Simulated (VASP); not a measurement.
Wanted: the native input for a VASP 6.6.1 run.

```yaml
Task: electric field gradients
Functional: LDA
Potentials_or_basis: VASP PAW LDA potentials, release 64 (Si)
Cutoff: 400 eV
k_mesh: 11 × 11 × 11
Occupations: fermi-dirac, width 0.08 eV
Spin: no spin polarisation
Dipole_correction: no
Further_INCAR_settings: ALGO = Normal; EDIFF = 1e-08; NBANDS = 11
```

The structure of Si lies in POSCAR:

```
Si
1.0
    0.0000000000      2.7154700000      2.7969341000
    2.7154700000      0.0000000000      2.7969341000
    2.7154700000      2.7154700000      0.0000000000
Si
2
Direct
    0.5000000000      0.5000000000      0.5000000000
    0.7500000000      0.7500000000      0.7500000000
```

This cell differs from its parent crystal: zz strain of +3 %.

These files were run (other wordings do the same):

INCAR

```
SYSTEM = Si
PREC = Accurate
ENCUT = 400
EDIFF = 1E-8
ISMEAR = -1
SIGMA = 0.08
LREAL = .FALSE.
LASPH = .TRUE.
NELM = 120
ALGO = Normal
ISIF = 2
LWAVE = .FALSE.
LCHARG = .FALSE.
LEFG = .TRUE.
NBANDS = 11
GGA_COMPAT = .FALSE.
```

KPOINTS

```
Automatic mesh
0
G
  11 11 11
  0 0 0
```

Potentials or basis: VASP PAW LDA potentials, release 64 (Si).

Launch:

```console
$ cat potpaw_LDA.64/Si/POTCAR > POTCAR
$ mpirun -np 1 vasp_std > vasp.out
```

It gave:

```yaml
Pressure: -4.0 GPa
Band_gap_on_the_k_mesh: 0.39 eV (least direct gap 2.33 eV)
Largest_electric_field_gradient_by_atom: Si -0.17 V/Å²
```

Caveat: the cell differs from its parent crystal (zz strain of +3 %); the cell stands under tension; without QUAD_EFG the Cq values of the log hold for a quadrupole moment of 1 mb, not for the nuclei.

Run time: 33 s on 1 thread of Intel Xeon 8481C (shared host), peak memory 0.15 GiB.
